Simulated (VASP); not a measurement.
# HC12 (a cell with a defect) in VASP: single point with LDA

Aim: the single point of HC12 (a cell with a defect) with LDA.

Program: VASP 6.6.1. These are calculated values, not measurements. Logs are shortened: lines on timing, memory, paths and dates and some standing lists are left out, and cuts for length are marked.

## Step 1: The cell of the first run

The cell holds a defect, 13 atoms: a = 4.325 Å, b = 4.325 Å, c = 4.325 Å, α = 80.41°, β = 70.53°, γ = 60.00°.

## Step 2: Single point, LDA

INCAR reads:

```
SYSTEM = HC12
PREC = Accurate
ENCUT = 520
EDIFF = 1E-6
ISMEAR = 0
SIGMA = 0.05
LREAL = .False.
LASPH = .True.
NELM = 80
ALGO = Normal
ISIF = 2
LWAVE = .False.
LCHARG = .False.
GGA = CA
NELECT = 48.0
NBANDS = 36
```

KPOINTS reads:

```
regular mesh
0
Gamma
  6 6 6
  0 0 0
```

POSCAR reads:

```
HC12
1.0
    1.7657489870     -3.5314979740     -1.7657489870
    3.5314979740     -1.7657489870      1.7657489870
   -1.7657489870     -3.5314979740      1.7657489870
C H
12 1
Direct
    0.2500000000      1.0000000000      0.2500000000
    0.0833333333      0.3333333333      0.7500000000
    0.9166666667      0.6666666667      0.2500000000
    0.7500000000      1.0000000000      0.7500000000
    0.5833333333      0.3333333333      0.2500000000
    0.4166666667      0.6666666667      0.7500000000
    0.9583333333      0.3333333333      0.1250000000
    0.7916666667      0.6666666667      0.6250000000
    0.6250000000      1.0000000000      0.1250000000
    0.4583333333      0.3333333333      0.6250000000
    0.2916666667      0.6666666667      0.1250000000
    0.1250000000      1.0000000000      0.6250000000
    1.1527777778      0.3611111111      0.2916666667
```

Potentials or basis: VASP PAW LDA potentials, release 64 (C, H).

Started as:

```console
> cat potpaw_LDA.64/C/POTCAR potpaw_LDA.64/H/POTCAR > POTCAR
> mpirun -np 1 vasp_std > vasp.out
```

OUTCAR:

```text
SYSTEM = HC12
   PREC = Accurate
   ENCUT = 520
   EDIFF = 1E-6
   ISMEAR = 0
   LREAL = .False.
   LASPH = .True.
   NELM = 80
   ISIF = 2
   GGA = CA
   NELECT = 48.0

 ion  position               nearest neighbor table
   1  0.250  0.000  0.250-  13 1.43  11 1.53   7 1.53  12 1.53   9 1.53
   2  0.083  0.333  0.750-  12 1.53   8 1.53  10 1.53   7 1.53
   3  0.917  0.667  0.250-  13 1.23   9 1.53  11 1.53   8 1.53   7 1.53
   4  0.750  0.000  0.750-   8 1.53   9 1.53  10 1.53  12 1.53
   5  0.583  0.333  0.250-   9 1.53   7 1.53  10 1.53  11 1.53
   6  0.417  0.667  0.750-   8 1.53  11 1.53  12 1.53  10 1.53
   7  0.958  0.333  0.125-  13 1.33   2 1.53   5 1.53   1 1.53   3 1.53
   8  0.792  0.667  0.625-   4 1.53   3 1.53   2 1.53   6 1.53
   9  0.625  0.000  0.125-   5 1.53   3 1.53   4 1.53   1 1.53
  10  0.458  0.333  0.625-   2 1.53   4 1.53   5 1.53   6 1.53
  11  0.292  0.667  0.125-   1 1.53   3 1.53   5 1.53   6 1.53
  12  0.125  0.000  0.625-   2 1.53   1 1.53   4 1.53   6 1.53
  13  0.153  0.361  0.292-   3 1.23   7 1.33   1 1.43

  LATTYP: Found a base centered monoclinic cell.
 ALAT       =     4.3251840320
 B/A-ratio  =     1.7320508076
 C/A-ratio  =     1.0000000000
 COS(beta)  =    -0.3333333333

  Lattice vectors:

 A1 = (   1.7657489870,   1.7657489870,   3.5314979740)
 A2 = (  -3.5314979740,   1.7657489870,  -1.7657489870)
 A3 = (  -1.7657489870,  -3.5314979740,   1.7657489870)

Analysis of symmetry for initial positions (statically):
=====================================================================
 Subroutine PRICEL returns:
 Original cell was already a primitive cell.

 Routine SETGRP: Setting up the symmetry group for a
 base centered monoclinic supercell.

 Subroutine GETGRP returns: Found  1 space group operations
 (whereof  1 operations were pure point group operations)
 out of a pool of  4 trial point group operations.

The static configuration has the point symmetry C_1 .

Analysis of symmetry for dynamics (positions and initial velocities):
=====================================================================
 Subroutine PRICEL returns:
 Original cell was already a primitive cell.

 Routine SETGRP: Setting up the symmetry group for a
 base centered monoclinic supercell.

 Subroutine GETGRP returns: Found  1 space group operations
 (whereof  1 operations were pure point group operations)
 out of a pool of  4 trial point group operations.

The dynamic configuration has the point symmetry C_1 .

 Subroutine INISYM returns: Found  1 space group operations
[... 128 lines left out ...]
   TEBEG  =    0.0;   TEEND  =   0.0 temperature during run
   PSTRESS=    0.0 pullay stress
   NELECT =      48.0000    total number of electrons
   NUPDOWN=      -1.0000    fix difference up-down
   EMIN   =  10.00;   EMAX   =-10.00  energy-range for DOS
   EFERMI =   0.00;   METHOD = LEGACY
   ISMEAR =     0;   SIGMA  =   0.05  broadening in eV -4-tet -1-fermi 0-gaus
   EFERMI_NEDOS =   21; number of points for ismear=-14 and -15
   IALGO  =     38    algorithm
   IMIX   =      4    mixing-type and parameters
     AMIX     =   0.40;   BMIX     =  1.00
     AMIX_MAG =   1.60;   BMIX_MAG =  1.00
  volume/ion in A,a.u.               =       5.08        34.29
  Fermi-wavevector in a.u.,A,eV,Ry     =   1.471745  2.781195 29.470667  2.166033
  Thomas-Fermi vector in A             =   2.586844
   LORBIT       =      0    0 simple, 1 ext, 2 COOP (PROOUT), +10 PAW based schemes
   GGA     = CA    functional components
   LHFCALC =     F    Hartree Fock is set to
   AEXX    =    0.0000 exact exchange contribution
   IVDW    =     0    specifies the selected vdW correction
   LEPSILON=     F    determine dielectric tensor
   LRPA    =     F    only Hartree local field effects (RPA)
 non-spin polarized calculation
 Gauss-broadening in eV      SIGMA  =   0.05
  energy-cutoff  :      520.00
  volume of cell :       66.06
 maximum number of plane-waves:      1807
   NGX = 17   NGY = 17   NGZ = 17

 number of electron      47.9999998 magnetization

 Free energy of the ion-electron system (eV)
  ---------------------------------------------------
  ext. energy  EPLUGINS =         0.00000000
  ---------------------------------------------------
  free energy    TOTEN  =      -131.61076628 eV

  energy without entropy =     -131.61076628  energy(sigma->0) =     -131.61076628

 E-fermi :  10.6789     XC(G=0): -13.6642

 val. band max:       10.3886782064   @ k =   0.0000   0.0000   0.0000
 cond. band min:      12.2120341077   @ k =  -0.3333   0.3333   0.5000
 fundamental gap:      1.8233559013
 Fermi energy:        10.6788510017

 k-point     1 :       0.0000    0.0000    0.0000
  band No.  band energies     occupation
      1     -11.9678      2.00000
      2      -6.1537      2.00000
      3      -4.5017      2.00000
      4      -4.0893      2.00000
      5      -3.5909      2.00000
      6      -3.4105      2.00000
[... 925 lines left out ...]
     35      19.7713      0.00000
     36      20.3116      0.00000

 [... further k-points ...]
[... 5 lines left out ...]
  --------------------------------------------------------------------------------------
  -------------------------------------------------------------------------------------
  Total       -7.4459999     -8.6967723     -7.2411916     -0.4009770      0.1931013      1.2281687
  in kB     -180.5782599   -210.9116344   -175.6113084     -9.7243803      4.6830372     29.7851971
  external PRESSURE =    -189.0337343 kB  Pullay stress =       0.0000000 kB

 VOLUME and BASIS-vectors are now :
 -----------------------------------------------------------------------------
  energy-cutoff  :      520.00
  volume of cell :       66.06
      direct lattice vectors                 reciprocal lattice vectors
     1.765748987 -3.531497974 -1.765748987     0.047194326 -0.141582978 -0.235971630
     3.531497974 -1.765748987  1.765748987     0.188777304  0.000000000  0.188777304
    -1.765748987 -3.531497974  1.765748987    -0.141582978 -0.141582978  0.141582978

 POSITION                                       TOTAL-FORCE (eV/Angst)
 -----------------------------------------------------------------------------------
      0.00000     -1.76575      0.00000        -1.720462     -0.446504     -1.014685
     -0.00000     -3.53150      1.76575         0.106661     -0.483880     -0.060994
      3.53150     -5.29725     -0.00000         1.447347     -0.364513      2.349225
      0.00000     -5.29725      0.00000         0.192899      0.211825     -0.198253
      1.76575     -3.53150      0.00000        -0.116152     -1.256166     -0.016438
      1.76575     -5.29725      1.76575         0.122817      0.346211     -0.187907
      2.64862     -4.41437     -0.88287        -0.269574      2.583496     -0.586373
      2.64862     -6.18012      0.88287        -0.477371     -0.598955      1.090962
      0.88287     -2.64862     -0.88287         0.461940      0.382593     -0.991682
      0.88287     -4.41437      0.88287        -0.164754     -0.362526      0.150570
      2.64862     -2.64862      0.88287         1.449388     -0.142220     -0.573198
     -0.88287     -2.64862      0.88287        -0.764904     -0.407069      0.334592
      1.03002     -2.20719      0.88287        -0.267835      0.537707     -0.295819
 -----------------------------------------------------------------------------------
    total drift:                               -0.000015     -0.000237      0.000017

  FREE ENERGIE OF THE ION-ELECTRON SYSTEM (eV)
  ---------------------------------------------------
  free  energy   TOTEN  =      -131.6107662753 eV

  energy  without entropy=     -131.6107662753  energy(sigma->0) =     -131.61076628
```

OSZICAR:

```text
N       E                     dE             d eps       ncg     rms          rms(c)
DAV:   1     0.999735035685E+02    0.99974E+02   -0.25521E+04  8064   0.131E+03
DAV:   2    -0.127377602820E+03   -0.22735E+03   -0.21437E+03 10444   0.256E+02
DAV:   3    -0.135997682403E+03   -0.86201E+01   -0.85570E+01 10624   0.459E+01
DAV:   4    -0.136090667623E+03   -0.92985E-01   -0.92774E-01 10492   0.532E+00
DAV:   5    -0.136092556275E+03   -0.18887E-02   -0.18871E-02 10372   0.699E-01    0.143E+01
DAV:   6    -0.132834388011E+03    0.32582E+01   -0.22216E+00  9488   0.737E+00    0.827E+00
DAV:   7    -0.131615550408E+03    0.12188E+01   -0.29508E+00  9788   0.828E+00    0.188E+00
DAV:   8    -0.131611352875E+03    0.41975E-02   -0.11884E-01  9908   0.196E+00    0.393E-01
DAV:   9    -0.131610920924E+03    0.43195E-03   -0.86156E-03 10276   0.543E-01    0.986E-02
DAV:  10    -0.131610763727E+03    0.15720E-03   -0.96592E-04  9896   0.160E-01    0.252E-02
DAV:  11    -0.131610769040E+03   -0.53123E-05   -0.43366E-05 10444   0.380E-02    0.182E-02
DAV:  12    -0.131610766331E+03    0.27090E-05   -0.94937E-06  9680   0.163E-02    0.482E-03
DAV:  13    -0.131610766275E+03    0.55447E-07   -0.87343E-07  6908   0.663E-03
   1 F= -.13161077E+03 E0= -.13161077E+03  d E =-.308246E-18
```

Run time: 96 s. Hardware: 1 thread of Intel Xeon 6975P-C (Granite Rapids), shared host; peak memory 0.27 GiB.

What came out:

* Free energy: -131.6108 eV
* Largest force: 2.783 eV/Å

Forces on the atoms (eV/Å):
```
C   -1.720 -0.447 -1.015
C    0.107 -0.484 -0.061
C    1.447 -0.365  2.349
C    0.193  0.212 -0.198
C   -0.116 -1.256 -0.016
C    0.123  0.346 -0.188
C   -0.270  2.583 -0.586
C   -0.477 -0.599  1.091
C    0.462  0.383 -0.992
C   -0.165 -0.363  0.151
C    1.449 -0.142 -0.573
C   -0.765 -0.407  0.335
H   -0.268  0.538 -0.296
```

Levels at points of the mesh, in eV from the Fermi level:
```csv
k point,band 21,band 22,band 23,band 24,band 25,band 26,band 27,band 28
"(0.00, 0.00, 0.00)",-3.30,-0.36,-0.33,-0.29,3.58,5.01,5.22,5.44
"(0.50, 0.00, 0.00)",-4.64,-4.57,-2.54,-2.22,3.15,6.09,6.19,6.26
"(0.50, 0.50, 0.00)",-4.69,-4.50,-2.50,-2.25,3.03,5.98,6.18,6.34
"(0.00, 0.50, 0.00)",-3.22,-3.20,-1.76,-1.65,2.15,4.43,6.47,7.14
"(0.00, 0.00, 0.50)",-2.73,-2.60,-1.74,-1.72,4.02,6.50,6.71,7.05
"(0.50, 0.00, 0.50)",-3.89,-3.75,-3.19,-3.16,2.19,4.34,5.32,5.74
"(0.50, 0.50, 0.50)",-3.88,-3.74,-3.19,-3.16,2.14,4.34,5.30,5.62
"(0.00, 0.50, 0.50)",-4.85,-4.54,-4.17,-4.12,2.47,5.57,6.01,6.10
```

Caveat: the cell carries a net charge on a neutralising background, which shifts energy and pressure; the cell is charged against a uniform background, so pressure and absolute levels hang on convention.
